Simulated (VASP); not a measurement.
WC, 16 atoms in the cell. The cell holds a slab with vacuum, 16 atoms: a = 5.776 Å, b = 5.776 Å, c = 16.238 Å, α = 90.00°, β = 90.00°, γ = 120.00°. 

```yaml
Program: VASP 6.6.1
Task: single point
Functional: PBE
Potentials_or_basis: VASP PAW PBE potentials, release 64 (W_sv, C)
Cutoff: 520 eV
k_mesh: 2 × 2 × 1
Occupations: fermi-dirac, width 0.1 eV
Spin: no spin polarisation
Dipole_correction: no
Further_INCAR_settings: LREAL = Auto; ALGO = Normal; EDIFF = 1e-06; NBANDS = 86
```

Potentials or basis: VASP PAW PBE potentials, release 64 (W_sv, C).

Run with:

```bash
$ cat potpaw_PBE.64/W_sv/POTCAR potpaw_PBE.64/C/POTCAR > POTCAR
$ mpirun -np 1 vasp_std > vasp.out
```

Hardware: 1 thread of AMD EPYC 9R45 96-Core Processor (Zen 5) (shared host).

How long does it take, and how much memory?

It took 6 min on 1 thread of AMD EPYC 9R45 96-Core Processor (Zen 5) (shared host), peak memory 0.59 GiB. Counts: scf iterations 29, k points 4.
